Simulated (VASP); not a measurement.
# SiO2 (Cristobalite) (P2_12_12_1) in VASP: single point with PBE

Aim: the single point of SiO2 (Cristobalite) with PBE.

All numbers are computed with VASP 6.6.1; they aren't measurements. Logs are shortened: lines on timing, memory, paths and dates and some standing lists are left out, and cuts for length are marked.

### 1 The cell of the first run

It takes space group P2_12_12_1 (No. 19, orthorhombic). Conventional cell: a = 7.090 Å, b = 7.220 Å, c = 7.300 Å, α = 90.00°, β = 90.00°, γ = 90.00°. Si (site symmetry 1) has 4 O at 1.62 to 1.63 Å within 2.2 Å. Si (site symmetry 1) has 4 O at 1.62 to 1.63 Å within 2.2 Å. O (site symmetry 1) has 2 Si at 1.62 to 1.63 Å within 2.2 Å. Within 2.2 Å of O (site symmetry 1) lie 2 Si at 1.62 Å. Within 2.2 Å of O (site symmetry 1) lie 2 Si at 1.62 to 1.63 Å. Within 2.2 Å of O (site symmetry 1) lie 2 Si at 1.62 to 1.63 Å.

### 2 Single point, PBE

INCAR

```
SYSTEM = SiO2
PREC     = Accurate       ! precision mode
ENCUT    = 600            ! plane-wave cutoff, eV
EDIFF    = 1E-6           ! SCF threshold, eV
ISMEAR   = -1             ! smearing method
SIGMA    = 0.02           ! smearing width, eV
LREAL    = .FALSE.        ! projectors in reciprocal space
LASPH    = .TRUE.         ! aspherical terms in the spheres
NELM     = 120            ! most SCF steps
ALGO     = Normal         ! electronic algorithm
ISIF     = 2              ! what is computed and relaxed
LWAVE    = .FALSE.        ! write WAVECAR
LCHARG   = .FALSE.        ! write CHGCAR
GGA      = PE             ! functional
NBANDS   = 82             ! bands
GGA_COMPAT= .FALSE.
```

KPOINTS

```
Automatic mesh
0
G
  3 3 3
  0 0 0
```

POSCAR

```
SiO2
1.0
    7.0900000000      0.0000000000      0.0000000000
    0.0000000000      7.2200000000      0.0000000000
    0.0000000000      0.0000000000      7.3000000000
Si O
8 16
Direct
    0.5001386030      0.4996411422      0.4604678735
   -0.0001386030      0.5003588578      0.9604678735
    0.4998613970      0.9996411422      0.0395321265
    1.0001386030      0.0003588578      0.5395321265
    0.7082298445      0.7503497947      0.7495487346
    0.7917701555      0.2496502053      0.2495487346
    0.2917701555      0.2503497947      0.7504512654
    0.2082298445      0.7496502053      0.2504512654
    0.5768187047      0.6701014658      0.5852922988
    0.9231812953      0.3298985342      0.0852922988
    0.4231812953      0.1701014658      0.9147077012
    0.0768187047      0.8298985342      0.4147077012
    0.1657166167      0.0802204950      0.6715162580
    0.3342833833      0.9197795050      0.1715162580
    0.8342833833      0.5802204950      0.8284837420
    0.6657166167      0.4197795050      0.3284837420
    0.0756305075      0.6699933662      0.0867855315
    0.4243694925      0.3300066338      0.5867855315
    0.9243694925      0.1699933662      0.4132144685
    0.5756305075      0.8300066338      0.9132144685
    0.6663009551      0.0789011187      0.1709698912
    0.8336990449      0.9210988813      0.6709698912
    0.3336990449      0.5789011187      0.3290301088
    0.1663009551      0.4210988813      0.8290301088
```

Potentials or basis: VASP PAW PBE potentials, release 64 (Si, O).

Run with:

```
$ cat potpaw_PBE.64/Si/POTCAR potpaw_PBE.64/O/POTCAR > POTCAR
$ mpirun -np 1 vasp_std > vasp.out
```

OUTCAR:

```text
SYSTEM = SiO2
   PREC = Accurate
   ENCUT = 600
   EDIFF = 1E-6
   ISMEAR = -1
   LREAL = .FALSE.
   LASPH = .TRUE.
   NELM = 120
   ISIF = 2
   GGA = PE

 ion  position               nearest neighbor table
   1  0.500  0.500  0.460-  16 1.62  18 1.62   9 1.62  23 1.63   8 3.15   7 3.15   6 3.15   5 3.15

   2  1.000  0.500  0.960-  15 1.62  17 1.62  10 1.62  24 1.63   7 3.15   8 3.15   5 3.15   6 3.15

   3  0.500  1.000  0.040-  14 1.62  20 1.62  11 1.62  21 1.63   6 3.15   5 3.15   8 3.15   7 3.15

   4  0.000  0.000  0.540-  13 1.62  19 1.62  12 1.62  22 1.63   5 3.15   6 3.15   7 3.15   8 3.15

   5  0.708  0.750  0.750-  15 1.62  22 1.62   9 1.63  20 1.63   4 3.15   3 3.15   2 3.15   1 3.15

   6  0.792  0.250  0.250-  16 1.62  21 1.62  10 1.63  19 1.63   3 3.15   4 3.15   1 3.15   2 3.15

   7  0.292  0.250  0.750-  13 1.62  24 1.62  11 1.63  18 1.63   2 3.15   1 3.15   4 3.15   3 3.15

   8  0.208  0.750  0.250-  14 1.62  23 1.62  12 1.63  17 1.63   1 3.15   2 3.15   3 3.15   4 3.15

   9  0.577  0.670  0.585-   1 1.62   5 1.63
  10  0.923  0.330  0.085-   2 1.62   6 1.63
  11  0.423  0.170  0.915-   3 1.62   7 1.63
  12  0.077  0.830  0.415-   4 1.62   8 1.63
  13  0.166  0.080  0.672-   4 1.62   7 1.62
  14  0.334  0.920  0.172-   3 1.62   8 1.62
[... 8 lines left out ...]
  23  0.334  0.579  0.329-   8 1.62   1 1.63
  24  0.166  0.421  0.829-   7 1.62   2 1.63

  LATTYP: Found a simple orthorhombic cell.
 ALAT       =     7.0900000000
 B/A-ratio  =     1.0183356841
 C/A-ratio  =     1.0296191819

  Lattice vectors:

 A1 = (   7.0900000000,   0.0000000000,   0.0000000000)
 A2 = (   0.0000000000,   7.2200000000,   0.0000000000)
 A3 = (   0.0000000000,   0.0000000000,   7.3000000000)

Analysis of symmetry for initial positions (statically):
=====================================================================
 Subroutine PRICEL returns:
 Original cell was already a primitive cell.

 Routine SETGRP: Setting up the symmetry group for a
 simple orthorhombic supercell.

 Subroutine GETGRP returns: Found  4 space group operations
 (whereof  1 operations were pure point group operations)
 out of a pool of  8 trial point group operations.

The static configuration has the point symmetry C_1 .
 The point group associated with its full space group is D_2 .

Analysis of symmetry for dynamics (positions and initial velocities):
=====================================================================
 Subroutine PRICEL returns:
 Original cell was already a primitive cell.

 Routine SETGRP: Setting up the symmetry group for a
 simple orthorhombic supercell.

 Subroutine GETGRP returns: Found  4 space group operations
 (whereof  1 operations were pure point group operations)
 out of a pool of  8 trial point group operations.

The dynamic configuration has the point symmetry C_1 .
 The point group associated with its full space group is D_2 .

 Subroutine INISYM returns: Found  4 space group operations
 (whereof  1 operations are pure point group operations),
 and found     1 'primitive' translations

----------------------------------------------------------------------------------------

                                     Primitive cell

  volume of cell :     373.6855

  direct lattice vectors                    reciprocal lattice vectors
     7.090000000  0.000000000  0.000000000     0.141043724  0.000000000  0.000000000
     0.000000000  7.220000000  0.000000000     0.000000000  0.138504155  0.000000000
     0.000000000  0.000000000  7.300000000     0.000000000  0.000000000  0.136986301

  length of vectors
     7.090000000  7.220000000  7.300000000     0.141043724  0.138504155  0.136986301

  position of ions in fractional coordinates (direct lattice)
     0.500138603  0.499641142  0.460467874
     0.999861397  0.500358858  0.960467874
     0.499861397  0.999641142  0.039532126
     0.000138603  0.000358858  0.539532126
     0.708229845  0.750349795  0.749548735
     0.791770155  0.249650205  0.249548735
[... 16 lines left out ...]
     0.333699045  0.578901119  0.329030109
     0.166300955  0.421098881  0.829030109

  ion indices of the primitive-cell ions
   primitive index   ion index
                 1           1
                 2           2
                 3           3
                 4           4
                 5           5
                 6           6
[... 16 lines left out ...]
                23          23
                24          24

----------------------------------------------------------------------------------------

 KPOINTS: Automatic mesh

Automatic generation of k-mesh.
 Grid dimensions read from file:
 generate k-points for:    3    3    3

 Generating k-lattice:

  Cartesian coordinates                     Fractional coordinates (reciprocal lattice)
     0.047014575  0.000000000  0.000000000     0.333333333  0.000000000  0.000000000
     0.000000000  0.046168052  0.000000000     0.000000000  0.333333333  0.000000000
     0.000000000  0.000000000  0.045662100     0.000000000  0.000000000  0.333333333

  Length of vectors
     0.047014575  0.046168052  0.045662100

  Shift w.r.t. Gamma in fractional coordinates (k-lattice)
     0.000000000  0.000000000  0.000000000

 Subroutine IBZKPT returns following result:
 ===========================================

 Found      8 irreducible k-points:

 Following reciprocal coordinates:
            Coordinates               Weight
  0.000000  0.000000  0.000000      1.000000
  0.333333  0.000000  0.000000      2.000000
  0.000000  0.333333  0.000000      2.000000
  0.333333  0.333333  0.000000      4.000000
  0.000000  0.000000  0.333333      2.000000
  0.333333  0.000000  0.333333      4.000000
  0.000000  0.333333  0.333333      4.000000
  0.333333  0.333333  0.333333      8.000000
   k-points           NKPTS =      8   k-points in BZ     NKDIM =      8   number of bands    NBANDS=     82
   number of dos      NEDOS =    301   number of ions     NIONS =     24
   total plane-waves  NPLWV = 216000
   dimension x,y,z NGX =    60 NGY =   60 NGZ =   60
   dimension x,y,z NGXF=   120 NGYF=  120 NGZF=  120
   ions per type =               8  16
   NGX,Y,Z   is equivalent  to a cutoff of  14.07, 13.82, 13.66 a.u.
   NGXF,Y,Z  is equivalent  to a cutoff of  28.14, 27.63, 27.33 a.u.
 SYSTEM =  SiO2
   PREC   = accura    normal or accurate (medium, high low for compatibility)
   ISTART =      0    job   : 0-new  1-cont  2-samecut
   ICHARG =      2    charge: 1-file 2-atom 10-const
   ISPIN  =      1    spin polarized calculation?
   LNONCOLLINEAR =      F non collinear calculations
   LSORBIT =      F    spin-orbit coupling
   LASPH  =      T    aspherical Exc in radial PAW
   ENCUT  =  600.0 eV  44.10 Ry    6.64 a.u.  14.16 14.42 14.58*2*pi/ulx,y,z
   NELM   =    120;   NELMIN=  2; NELMDL= -5     # of ELM steps
   EDIFF  = 0.1E-05   stopping-criterion for ELM
   LREAL  =      F    real-space projection
   EDIFFG = 0.1E-04   stopping-criterion for IOM
   NSW    =      0    number of steps for IOM
   IBRION =     -1    ionic relax: 0-MD 1-quasi-New 2-CG
   NFREE  =      0    steps in history (QN), initial steepest desc. (CG)
   ISIF   =      2    stress and relaxation
   ISYM   =      2    0-nonsym 1-usesym 2-fastsym
   POTIM  = 0.5000    time-step for ionic-motion
   TEBEG  =    0.0;   TEEND  =   0.0 temperature during run
   PSTRESS=    0.0 pullay stress
   NELECT =     128.0000    total number of electrons
   NUPDOWN=      -1.0000    fix difference up-down
   EMIN   =  10.00;   EMAX   =-10.00  energy-range for DOS
   EFERMI =   0.00;   METHOD = LEGACY
   ISMEAR =    -1;   SIGMA  =   0.02  broadening in eV -4-tet -1-fermi 0-gaus
   EFERMI_NEDOS =   21; number of points for ismear=-14 and -15
   IALGO  =     38    algorithm
   IMIX   =      4    mixing-type and parameters
     AMIX     =   0.40;   BMIX     =  1.00
     AMIX_MAG =   1.60;   BMIX_MAG =  1.00
  volume/ion in A,a.u.               =      15.57       105.07
  Fermi-wavevector in a.u.,A,eV,Ry     =   1.145450  2.164586 17.851595  1.312055
  Thomas-Fermi vector in A             =   2.282138
   LORBIT       =      0    0 simple, 1 ext, 2 COOP (PROOUT), +10 PAW based schemes
   GGA     = PE    functional components
   LHFCALC =     F    Hartree Fock is set to
   AEXX    =    0.0000 exact exchange contribution
   IVDW    =     0    specifies the selected vdW correction
   LEPSILON=     F    determine dielectric tensor
   LRPA    =     F    only Hartree local field effects (RPA)
 non-spin polarized calculation
  energy-cutoff  :      600.00
  volume of cell :      373.69
 maximum number of plane-waves:     12532
 NGX is ok and might be reduce to    60
   NGX = 29   NGY = 29   NGZ = 29

 number of electron     128.0000026 magnetization

 Free energy of the ion-electron system (eV)
  ---------------------------------------------------
  ext. energy  EPLUGINS =         0.00000000
  ---------------------------------------------------
  free energy    TOTEN  =      -189.93611070 eV

  energy without entropy =     -189.93611070  energy(sigma->0) =     -189.93611070

 E-fermi :   0.0439     XC(G=0):  -7.9986

 val. band max:       -0.4216786065   @ k =   0.0000   0.0000   0.0000
 cond. band min:       5.0727533073   @ k =   0.0000   0.0000   0.0000
 fundamental gap:      5.4944319138
 Fermi energy:         0.0439417586

 k-point     1 :       0.0000    0.0000    0.0000
  band No.  band energies     occupation
      1     -19.7183      2.00000
      2     -18.8741      2.00000
      3     -18.8723      2.00000
      4     -18.8551      2.00000
      5     -18.8489      2.00000
      6     -18.8274      2.00000
[... 68 lines left out ...]
     75       9.0447      0.00000
     76       9.3553      0.00000

 k-point     2 :       0.3333    0.0000    0.0000
  band No.  band energies     occupation
      1     -19.6081      2.00000
      2     -19.2932      2.00000
      3     -18.8677      2.00000
      4     -18.8676      2.00000
      5     -18.8589      2.00000
      6     -18.8547      2.00000
[... 68 lines left out ...]
     75       9.0811      0.00000
     76       9.1417      0.00000

 k-point     3 :       0.0000    0.3333    0.0000
  band No.  band energies     occupation
      1     -19.6145      2.00000
      2     -19.3176      2.00000
      3     -18.8461      2.00000
      4     -18.8435      2.00000
      5     -18.8324      2.00000
      6     -18.8278      2.00000
[... 384 lines left out ...]
     75       9.0114      0.00000
     76       9.0293      0.00000

 k-point     8 :       0.3333    0.3333    0.3333
  band No.  band energies     occupation
      1     -19.4408      2.00000
      2     -19.2471      2.00000
      3     -19.2434      2.00000
      4     -19.2385      2.00000
      5     -18.4292      2.00000
      6     -18.4198      2.00000
[... 68 lines left out ...]
     75       8.8340      0.00000
     76       9.0652      0.00000
 [bands above 76 left out]

------------------------ aborting loop because EDIFF is reached ----------------------------------------

  FORCE on cell =-STRESS in cart. coord.  units (eV):
  Direction    XX          YY          ZZ          XY          YZ          ZX
  --------------------------------------------------------------------------------------
  -------------------------------------------------------------------------------------
  Total        1.4519586     -2.2651041     -2.1457576      0.0000000      0.0000000      0.0000000
  in kB        6.2252746     -9.7116375     -9.1999390      0.0000000      0.0000000      0.0000000
  external PRESSURE =      -4.2287673 kB  Pullay stress =       0.0000000 kB

 VOLUME and BASIS-vectors are now :
 -----------------------------------------------------------------------------
  energy-cutoff  :      600.00
  volume of cell :      373.69
      direct lattice vectors                 reciprocal lattice vectors
     7.090000000  0.000000000  0.000000000     0.141043724  0.000000000  0.000000000
     0.000000000  7.220000000  0.000000000     0.000000000  0.138504155  0.000000000
     0.000000000  0.000000000  7.300000000     0.000000000  0.000000000  0.136986301

 POSITION                                       TOTAL-FORCE (eV/Angst)
 -----------------------------------------------------------------------------------
      3.54598      3.60741      3.36142        -0.001287      0.017266     -0.003250
      7.08902      3.61259      7.01142         0.001287     -0.017266     -0.003250
      3.54402      7.21741      0.28858         0.001287      0.017266      0.003250
      0.00098      0.00259      3.93858        -0.001287     -0.017266      0.003250
      5.02135      5.41753      5.47171        -0.034373      0.000922     -0.005335
      5.61365      1.80247      1.82171         0.034373     -0.000922     -0.005335
[... 16 lines left out ...]
      2.36593      4.17967      2.40192         0.002267      0.013826     -0.002495
      1.17907      3.04033      6.05192        -0.002267     -0.013826     -0.002495
 -----------------------------------------------------------------------------------
    total drift:                               -0.000000     -0.000000     -0.000000

  FREE ENERGIE OF THE ION-ELECTRON SYSTEM (eV)
  ---------------------------------------------------
  free  energy   TOTEN  =      -189.9361106950 eV

  energy  without entropy=     -189.9361106950  energy(sigma->0) =     -189.93611070
```

Wall time 7.6 min (1 thread of Intel Xeon 6975P-C, shared host); peak memory 0.57 GiB.

What came out:

- Free energy: -189.9361 eV
- Pressure: -0.4 GPa
- Largest force: 0.035 eV/Å
- Band gap on the k mesh: 5.49 eV

Forces in eV/Å, atoms in the order of the input:
```
Si  -0.001  0.017 -0.003
Si   0.001 -0.017 -0.003
Si   0.001  0.017  0.003
Si  -0.001 -0.017  0.003
Si  -0.034  0.001 -0.005
Si   0.034 -0.001 -0.005
Si   0.034  0.001  0.005
Si  -0.034 -0.001  0.005
O    0.005 -0.010  0.007
O   -0.005  0.010  0.007
O   -0.005 -0.010 -0.007
O    0.005  0.010 -0.007
O    0.004  0.019  0.003
O   -0.004 -0.019  0.003
O   -0.004  0.019 -0.003
O    0.004 -0.019 -0.003
O    0.015  0.002  0.013
O   -0.015 -0.002  0.013
O   -0.015  0.002 -0.013
O    0.015 -0.002 -0.013
O   -0.002  0.014  0.002
O    0.002 -0.014  0.002
O    0.002  0.014 -0.002
O   -0.002 -0.014 -0.002
```

Stress tensor (GPa, compression positive):
```
 0.62  0.00  0.00
 0.00 -0.97  0.00
 0.00  0.00 -0.92
```

Levels at points of the mesh, in eV from the valence-band top:
```
           k point  band 62  band 63  band 64  band 65  band 66  band 67
(0.00, 0.00, 0.00)    -0.22    -0.18     0.00     5.49     8.43     8.51
```
